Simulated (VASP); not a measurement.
# Ni3O4 (Cmmm) in VASP: further runs

Runs on Ni3O4. Level: PBEsol. Tasks: single point.

Everything below comes from runs of VASP 6.6.1. Logs are shortened: lines on timing, memory, paths and dates and some standing lists are left out, and cuts for length are marked.

### Step 1. The cell of the first run

Symmetry: Cmmm, No. 65, orthorhombic system. Conventional cell: a = 6.024 Å, b = 8.083 Å, c = 2.933 Å, α = 90.00°, β = 90.00°, γ = 90.00°. Ni (site symmetry 2/m) has 6 O at 2.03 to 2.10 Å within 2.7 Å. Within 2.5 Å of Ni (site symmetry mmm) lie 6 O at 1.92 to 1.94 Å. O (site symmetry 2mm) has 4 Ni at 1.94 to 2.03 Å and 1 O at 2.56 Å within 2.6 Å. Within 2.5 Å of O (site symmetry m2m) lie 5 Ni at 1.92 to 2.10 Å.

### Step 2. Single point, PBEsol (strain +0.030 along x and y, +0.030 along z)

Input file INCAR:

```
ALGO = Normal
EDIFF = 1E-6
ENCUT = 520
GGA = PS
ISIF = 2
ISMEAR = 0
LASPH = T
LCHARG = F
LREAL = F
LWAVE = F
NBANDS = 36
NELM = 60
PREC = Accurate
SIGMA = 0.15
```

Input file KPOINTS:

```
k-points
0
Gamma
  8 8 14
```

Input file POSCAR:

```
Ni3O4
1.0
    3.0119593289     -4.0415383901      0.0000000000
    3.0119593289      4.0415383901      0.0000000000
    0.0000000000      0.0000000000      2.9326825337
Ni O
3 4
Direct
    0.5000000000      0.0000000000      0.5000000000
    0.0000000000      0.5000000000      0.5000000000
    0.0000000000      0.0000000000      0.0000000000
    0.7878888826      0.7878888826      0.5000000000
    0.2121111174      0.2121111174      0.5000000000
    0.2371644473      0.7628355527      0.0000000000
    0.7628355527      0.2371644473      0.0000000000
```

Potentials or basis: VASP PAW PBE potentials, release 64 (Ni, O).

On the command line:

```sh
> cat potpaw_PBE.64/Ni/POTCAR potpaw_PBE.64/O/POTCAR > POTCAR
> mpirun -np 1 vasp_std > vasp.out
```

OUTCAR:

```text
EDIFF = 1E-6
   ENCUT = 520
   GGA = PS
   ISIF = 2
   ISMEAR = 0
   LASPH = T
   LREAL = F
   NELM = 60
   PREC = Accurate

 ion  position               nearest neighbor table
   1  0.500  0.000  0.500-   4 2.03   5 2.03   6 2.10   7 2.10   6 2.10   7 2.10   3 2.92   3 2.92
                             3 2.92   3 2.92   2 3.01   2 3.01
   2  0.000  0.500  0.500-   4 2.03   5 2.03   6 2.10   7 2.10   6 2.10   7 2.10   3 2.92   3 2.92
                             3 2.92   3 2.92   1 3.01   1 3.01
   3  0.000  0.000  0.000-   6 1.92   7 1.92   4 1.94   5 1.94   4 1.94   5 1.94   1 2.92   2 2.92
                             1 2.92   2 2.92   2 2.92   2 2.92   1 2.92   1 2.92
   4  0.788  0.788  0.500-   3 1.94   3 1.94   1 2.03   2 2.03
   5  0.212  0.212  0.500-   3 1.94   3 1.94   1 2.03   2 2.03
   6  0.237  0.763  0.000-   3 1.92   2 2.10   1 2.10   1 2.10   2 2.10
   7  0.763  0.237  0.000-   3 1.92   2 2.10   1 2.10   1 2.10   2 2.10

  LATTYP: Found a base centered orthorhombic cell.
 ALAT       =     6.0239186578
 B/A-ratio  =     1.3418303333
 C/A-ratio  =     0.4868396637

  Lattice vectors:

 A1 = (   3.0119593289,  -4.0415383901,   0.0000000000)
 A2 = (   3.0119593289,   4.0415383901,   0.0000000000)
 A3 = (   0.0000000000,   0.0000000000,   2.9326825337)

Analysis of symmetry for initial positions (statically):
=====================================================================
 Subroutine PRICEL returns:
 Original cell was already a primitive cell.

 Routine SETGRP: Setting up the symmetry group for a
 base centered orthorhombic supercell.

 Subroutine GETGRP returns: Found  8 space group operations
 (whereof  8 operations were pure point group operations)
 out of a pool of  8 trial point group operations.

The static configuration has the point symmetry D_2h.

Analysis of symmetry for dynamics (positions and initial velocities):
=====================================================================
 Subroutine PRICEL returns:
 Original cell was already a primitive cell.

 Routine SETGRP: Setting up the symmetry group for a
 base centered orthorhombic supercell.

 Subroutine GETGRP returns: Found  8 space group operations
 (whereof  8 operations were pure point group operations)
 out of a pool of  8 trial point group operations.

The dynamic configuration has the point symmetry D_2h.

 Subroutine INISYM returns: Found  8 space group operations
 (whereof  8 operations are pure point group operations),
 and found     1 'primitive' translations

----------------------------------------------------------------------------------------

                                     Primitive cell

  volume of cell :      71.3988

  direct lattice vectors                    reciprocal lattice vectors
     3.011959329 -4.041538390  0.000000000     0.166004898 -0.123715267  0.000000000
     3.011959329  4.041538390  0.000000000     0.166004898  0.123715267  0.000000000
     0.000000000  0.000000000  2.932682534     0.000000000  0.000000000  0.340984743

  length of vectors
     5.040429700  5.040429700  2.932682534     0.207034039  0.207034039  0.340984743

  position of ions in fractional coordinates (direct lattice)
     0.500000000  0.000000000  0.500000000
     0.000000000  0.500000000  0.500000000
     0.000000000  0.000000000  0.000000000
     0.787888883  0.787888883  0.500000000
     0.212111117  0.212111117  0.500000000
     0.237164447  0.762835553  0.000000000
     0.762835553  0.237164447  0.000000000

  ion indices of the primitive-cell ions
   primitive index   ion index
                 1           1
                 2           2
                 3           3
                 4           4
                 5           5
                 6           6
                 7           7

----------------------------------------------------------------------------------------

 KPOINTS: k-points

Automatic generation of k-mesh.
 Grid dimensions read from file:
 generate k-points for:    8    8   14

 Generating k-lattice:

  Cartesian coordinates                     Fractional coordinates (reciprocal lattice)
     0.020750612 -0.015464408  0.000000000     0.125000000  0.000000000  0.000000000
     0.020750612  0.015464408  0.000000000     0.000000000  0.125000000  0.000000000
     0.000000000  0.000000000  0.024356053     0.000000000  0.000000000  0.071428571

  Length of vectors
     0.025879255  0.025879255  0.024356053

  Shift w.r.t. Gamma in fractional coordinates (k-lattice)
     0.000000000  0.000000000  0.000000000

 Subroutine IBZKPT returns following result:
 ===========================================

 Found    168 irreducible k-points:

 Following reciprocal coordinates:
            Coordinates               Weight
  0.000000  0.000000  0.000000      1.000000
  0.125000 -0.000000  0.000000      4.000000
  0.250000 -0.000000  0.000000      4.000000
  0.375000 -0.000000  0.000000      4.000000
  0.500000 -0.000000  0.000000      2.000000
  0.125000  0.125000  0.000000      2.000000
[... 16 lines left out ...]
  0.125000 -0.000000  0.071429      8.000000
  0.250000 -0.000000  0.071429      8.000000
 [... further k-points ...]
   k-points           NKPTS =    168   k-points in BZ     NKDIM =    168   number of bands    NBANDS=     36
   number of dos      NEDOS =    301   number of ions     NIONS =      7
   total plane-waves  NPLWV =  38400
   dimension x,y,z NGX =    40 NGY =   40 NGZ =   24
   dimension x,y,z NGXF=    80 NGYF=   80 NGZF=   48
   ions per type =               3   4
   NGX,Y,Z   is equivalent  to a cutoff of  13.19, 13.19, 13.60 a.u.
   NGXF,Y,Z  is equivalent  to a cutoff of  26.39, 26.39, 27.21 a.u.
 SYSTEM =  unknown system
   PREC   = accura    normal or accurate (medium, high low for compatibility)
   ISTART =      0    job   : 0-new  1-cont  2-samecut
   ICHARG =      2    charge: 1-file 2-atom 10-const
   ISPIN  =      1    spin polarized calculation?
   LNONCOLLINEAR =      F non collinear calculations
   LSORBIT =      F    spin-orbit coupling
   LASPH  =      T    aspherical Exc in radial PAW
   ENCUT  =  520.0 eV  38.22 Ry    6.18 a.u.   9.37  9.37  5.45*2*pi/ulx,y,z
   NELM   =     60;   NELMIN=  2; NELMDL= -5     # of ELM steps
   EDIFF  = 0.1E-05   stopping-criterion for ELM
   LREAL  =      F    real-space projection
   EDIFFG = 0.1E-04   stopping-criterion for IOM
   NSW    =      0    number of steps for IOM
   IBRION =     -1    ionic relax: 0-MD 1-quasi-New 2-CG
   NFREE  =      0    steps in history (QN), initial steepest desc. (CG)
   ISIF   =      2    stress and relaxation
   ISYM   =      2    0-nonsym 1-usesym 2-fastsym
   POTIM  = 0.5000    time-step for ionic-motion
   TEBEG  =    0.0;   TEEND  =   0.0 temperature during run
   PSTRESS=    0.0 pullay stress
   NELECT =      54.0000    total number of electrons
   NUPDOWN=      -1.0000    fix difference up-down
   EMIN   =  10.00;   EMAX   =-10.00  energy-range for DOS
   EFERMI =   0.00;   METHOD = LEGACY
   ISMEAR =     0;   SIGMA  =   0.15  broadening in eV -4-tet -1-fermi 0-gaus
   EFERMI_NEDOS =   21; number of points for ismear=-14 and -15
   IALGO  =     38    algorithm
   IMIX   =      4    mixing-type and parameters
     AMIX     =   0.40;   BMIX     =  1.00
     AMIX_MAG =   1.60;   BMIX_MAG =  1.00
  volume/ion in A,a.u.               =      10.20        68.83
  Fermi-wavevector in a.u.,A,eV,Ry     =   1.491566  2.818651 30.269820  2.224769
  Thomas-Fermi vector in A             =   2.604205
   LORBIT       =      0    0 simple, 1 ext, 2 COOP (PROOUT), +10 PAW based schemes
   GGA     = PS    functional components
   LHFCALC =     F    Hartree Fock is set to
   AEXX    =    0.0000 exact exchange contribution
   IVDW    =     0    specifies the selected vdW correction
   LEPSILON=     F    determine dielectric tensor
   LRPA    =     F    only Hartree local field effects (RPA)
 non-spin polarized calculation
 Gauss-broadening in eV      SIGMA  =   0.15
  energy-cutoff  :      520.00
  volume of cell :       71.40
 maximum number of plane-waves:      1937
 NGX is ok and might be reduce to    40
   NGX = 19   NGY = 19   NGZ = 11

 number of electron      54.0000018 magnetization

 Free energy of the ion-electron system (eV)
  ---------------------------------------------------
  ext. energy  EPLUGINS =         0.00000000
  ---------------------------------------------------
  free energy    TOTEN  =       -43.94156837 eV

  energy without entropy =      -43.88570625  energy(sigma->0) =      -43.91363731

 E-fermi :   5.1791     XC(G=0): -11.7428

 val. band max:        5.1784966910   @ k =  -0.1250   0.1250   0.4286
 cond. band min:       5.1792482866   @ k =   0.3750   0.3750   0.0714
 fundamental gap:      0.0007515956
 Fermi energy:         5.1790551723

 k-point     1 :       0.0000    0.0000    0.0000
  band No.  band energies     occupation
      1     -14.8371      2.00000
      2     -13.3837      2.00000
      3     -13.1835      2.00000
      4     -13.0993      2.00000
      5      -2.5821      2.00000
      6      -1.7500      2.00000
[... 28 lines left out ...]
     35      14.1152      0.00000
     36      15.4860      0.00000

 k-point     2 :       0.1250   -0.0000    0.0000
  band No.  band energies     occupation
      1     -14.8036      2.00000
      2     -13.4212      2.00000
      3     -13.1925      2.00000
      4     -13.1023      2.00000
      5      -2.4805      2.00000
      6      -1.6711      2.00000
[... 28 lines left out ...]
     35      14.2357      0.00000
     36      15.5199      0.00000
[... 817 lines left out ...]
     35      14.3721      0.00000
     36      15.4963      0.00000

 k-point    24 :       0.2500   -0.0000    0.0714
  band No.  band energies     occupation
      1     -14.6736      2.00000
      2     -13.5180      2.00000
      3     -13.1933      2.00000
      4     -13.1076      2.00000
      5      -2.1616      2.00000
      6      -1.3931      2.00000
[... 28 lines left out ...]
     35      14.5807      0.00000
     36      15.6803      0.00000

 [... further k-points ...]

------------------------ aborting loop because EDIFF is reached ----------------------------------------

  FORCE on cell =-STRESS in cart. coord.  units (eV):
  Direction    XX          YY          ZZ          XY          YZ          ZX
  --------------------------------------------------------------------------------------
  -------------------------------------------------------------------------------------
  Total       -6.6783319     -7.6877117     -7.3131102      0.0000000      0.0000000      0.0000000
  in kB     -149.8606883   -172.5110074   -164.1050103      0.0000000      0.0000000      0.0000000
  external PRESSURE =    -162.1589020 kB  Pullay stress =       0.0000000 kB

 VOLUME and BASIS-vectors are now :
 -----------------------------------------------------------------------------
  energy-cutoff  :      520.00
  volume of cell :       71.40
      direct lattice vectors                 reciprocal lattice vectors
     3.011959329 -4.041538390  0.000000000     0.166004898 -0.123715267  0.000000000
     3.011959329  4.041538390  0.000000000     0.166004898  0.123715267  0.000000000
     0.000000000  0.000000000  2.932682534     0.000000000  0.000000000  0.340984743

 POSITION                                       TOTAL-FORCE (eV/Angst)
 -----------------------------------------------------------------------------------
      1.50598     -2.02077      1.46634        -0.000000      0.000000      0.000000
      1.50598      2.02077      1.46634        -0.000000      0.000000      0.000000
      0.00000      0.00000      0.00000        -0.000000     -0.000000      0.000000
      4.74618      0.00000      1.46634         0.750281      0.000000     -0.000000
      1.27774      0.00000      1.46634        -0.750281      0.000000      0.000000
      3.01196      2.12452      0.00000        -0.000000      0.620906      0.000000
      3.01196     -2.12452      0.00000        -0.000000     -0.620906      0.000000
 -----------------------------------------------------------------------------------
    total drift:                                0.000000      0.000000     -0.000000

  FREE ENERGIE OF THE ION-ELECTRON SYSTEM (eV)
  ---------------------------------------------------
  free  energy   TOTEN  =       -43.9415683723 eV

  energy  without entropy=      -43.8857062466  energy(sigma->0) =      -43.91363731
```

It took 12 min on 1 thread of Intel Xeon 8259CL, shared host; peak memory 0.43 GiB.

Results:

| Property | Result |
| --- | --- |
| Free energy | -43.9416 eV |
| Pressure | -16.2 GPa |
| Largest force | 0.750 eV/Å |
| Band gap on the k mesh | zero (bands 27 and 28 overlap by 0.32 eV) |

Forces in eV/Å, atoms in the order of the input:
```
Ni   0.000  0.000  0.000
Ni   0.000  0.000  0.000
Ni   0.000  0.000  0.000
O    0.750  0.000  0.000
O   -0.750  0.000  0.000
O    0.000  0.621  0.000
O    0.000 -0.621  0.000
```

Stress tensor (GPa, compression positive):
```
-14.99   0.00   0.00
  0.00 -17.25   0.00
  0.00   0.00 -16.41
```

Caveat: the cell differs from its parent crystal (strain +0.030 along x and y, +0.030 along z); the cell stands under tension; the PAW data sets were made with another functional, which shifts forces and pressure a little; the run has no spin polarisation; semilocal functionals often make such compounds metallic where correlation or magnetic order opens a gap, which also shifts bond lengths.

### Step 3. Single point, PBEsol (strain -0.030 along x and y, +0.015 along z)

Input file INCAR:

```
  PREC = Accurate
  ENCUT = 520
  EDIFF = 1E-7
  ISMEAR = 0
  SIGMA = 0.15
  LREAL = F
  LASPH = T
  NELM = 60
  ALGO = Normal
  ISIF = 2
  LWAVE = F
  LCHARG = T
  GGA = PS
  LELF = T
  LVHAR = T
  NBANDS = 36
```

Input file KPOINTS:

```
regular mesh
0
Gamma
  8 8 14
```

Edit POSCAR of step 2 so:

```diff
@@ -2,5 +2,5 @@
 1.0
-    3.0119593289     -4.0415383901      0.0000000000
-    3.0119593289      4.0415383901      0.0000000000
-    0.0000000000      0.0000000000      2.9326825337
+    2.8365053875     -3.8061089693      0.0000000000
+    2.8365053875      3.8061089693      0.0000000000
+    0.0000000000      0.0000000000      2.8899735647
 Ni O
```

Potentials or basis: VASP PAW PBE potentials, release 64 (Ni, O).

On the command line:

```sh
> cat potpaw_PBE.64/Ni/POTCAR potpaw_PBE.64/O/POTCAR > POTCAR
> mpirun -np 1 vasp_std > vasp.out
```

OUTCAR:

```text
PREC = Accurate
   ENCUT = 520
   EDIFF = 1E-7
   ISMEAR = 0
   LREAL = F
   LASPH = T
   NELM = 60
   ISIF = 2
   GGA = PS

 ion  position               nearest neighbor table
   1  0.500  0.000  0.500-   4 1.92   5 1.92   6 2.03   7 2.03   6 2.03   7 2.03   3 2.78   3 2.78
                             3 2.78   3 2.78   2 2.84   2 2.84
   2  0.000  0.500  0.500-   4 1.92   5 1.92   6 2.03   7 2.03   6 2.03   7 2.03   3 2.78   3 2.78
                             3 2.78   3 2.78   1 2.84   1 2.84
   3  0.000  0.000  0.000-   6 1.81   7 1.81   4 1.88   5 1.88   4 1.88   5 1.88   1 2.78   2 2.78
                             1 2.78   2 2.78   2 2.78   2 2.78   1 2.78   1 2.78
   4  0.788  0.788  0.500-   3 1.88   3 1.88   1 1.92   2 1.92
[... 1150 lines left out ...]
  Total        4.2941788      6.8377226      2.7581459     -0.0000000      0.0000000      0.0000000
  in kB      110.2559436    175.5631497     70.8172607     -0.0000000      0.0000000      0.0000000
  external PRESSURE =     118.8787846 kB  Pullay stress =       0.0000000 kB

 VOLUME and BASIS-vectors are now :
 -----------------------------------------------------------------------------
  energy-cutoff  :      520.00
  volume of cell :       62.40
      direct lattice vectors                 reciprocal lattice vectors
     2.836505387 -3.806108969  0.000000000     0.176273242 -0.131367757  0.000000000
     2.836505387  3.806108969  0.000000000     0.176273242  0.131367757  0.000000000
     0.000000000  0.000000000  2.889973565     0.000000000  0.000000000  0.346023926

 POSITION                                       TOTAL-FORCE (eV/Angst)
 -----------------------------------------------------------------------------------
      1.41825     -1.90305      1.44499         0.000000      0.000000      0.000000
      1.41825      1.90305      1.44499         0.000000      0.000000      0.000000
      0.00000      0.00000      0.00000        -0.000000      0.000000      0.000000
      4.46970      0.00000      1.44499        -0.502630      0.000000      0.000000
      1.20331      0.00000      1.44499         0.502630      0.000000      0.000000
      2.83651      2.00076      0.00000         0.000000     -0.807664      0.000000
      2.83651     -2.00076      0.00000         0.000000      0.807664      0.000000
 -----------------------------------------------------------------------------------
    total drift:                                0.000000      0.000000      0.000000

  FREE ENERGIE OF THE ION-ELECTRON SYSTEM (eV)
  ---------------------------------------------------
  free  energy   TOTEN  =       -44.1070511829 eV

  energy  without entropy=      -44.0528310073  energy(sigma->0) =      -44.07994110
```

OSZICAR:

```text
N       E                     dE             d eps       ncg     rms          rms(c)
DAV:   1     0.561743413742E+03    0.56174E+03   -0.25891E+04 12200   0.196E+03
DAV:   2     0.241255431817E+02   -0.53762E+03   -0.50351E+03 12636   0.457E+02
DAV:   3    -0.522302991825E+02   -0.76356E+02   -0.73774E+02 13180   0.189E+02
DAV:   4    -0.552078115208E+02   -0.29775E+01   -0.29502E+01 14428   0.385E+01
[... 17 lines left out ...]
DAV:  22    -0.441070820138E+02    0.32771E-03   -0.75965E-04 17928   0.379E-01    0.623E-02
DAV:  23    -0.441070556803E+02    0.26333E-04   -0.63485E-05 18628   0.840E-02    0.402E-02
DAV:  24    -0.441070514807E+02    0.41996E-05   -0.20048E-05 20672   0.611E-02    0.525E-03
DAV:  25    -0.441070512041E+02    0.27653E-06   -0.29614E-06 15084   0.177E-02    0.709E-03
DAV:  26    -0.441070511829E+02    0.21251E-07   -0.18020E-07  8024   0.457E-03
   1 F= -.44107051E+02 E0= -.44079941E+02  d E =-.542202E-01
```

stdout:

```text
POSCAR found type information on POSCAR NiO
 POSCAR found :  2 types and       7 ions
 scaLAPACK will be used
 -----------------------------------------------------------------------------
|                                                                             |
|                                                                             |
|     You enforced a specific xc type in the INCAR file but a different       |
|     I HOPE YOU KNOW WHAT YOU ARE DOING!                                     |
|                                                                             |
 -----------------------------------------------------------------------------

 LDA part: xc-table for (Slater+PW92), standard interpolation
 POSCAR, INCAR and KPOINTS ok, starting setup
 FFT: planning ... GRIDC
 FFT: planning ... GRID_SOFT
 FFT: planning ... GRID
 WAVECAR not read
 entering main loop
```

Run time: 4 min. Hardware: 1 thread of Intel Xeon 6975P-C (Granite Rapids), shared host; peak memory 0.39 GiB.

What came out:

- Free energy: -44.1071 eV
- Pressure: 11.9 GPa
- Largest force: 0.808 eV/Å
- Band gap on the k mesh: zero (bands 27 and 28 overlap by 0.38 eV)

Forces on the atoms (eV/Å):
```
Ni   0.000  0.000  0.000
Ni   0.000  0.000  0.000
Ni   0.000  0.000  0.000
O   -0.503  0.000  0.000
O    0.503  0.000  0.000
O    0.000 -0.808  0.000
O    0.000  0.808  0.000
```

Stress tensor (GPa, compression positive):
```
11.03  0.00  0.00
 0.00 17.56  0.00
 0.00  0.00  7.08
```

Caveat: the cell differs from its parent crystal (strain -0.030 along x and y, +0.015 along z); the cell stands under pressure; the PAW data sets were made with another functional, which shifts forces and pressure a little; the run has no spin polarisation; semilocal functionals often make such compounds metallic where correlation or magnetic order opens a gap, which also shifts bond lengths.

(Continued in part 2 of 2.)
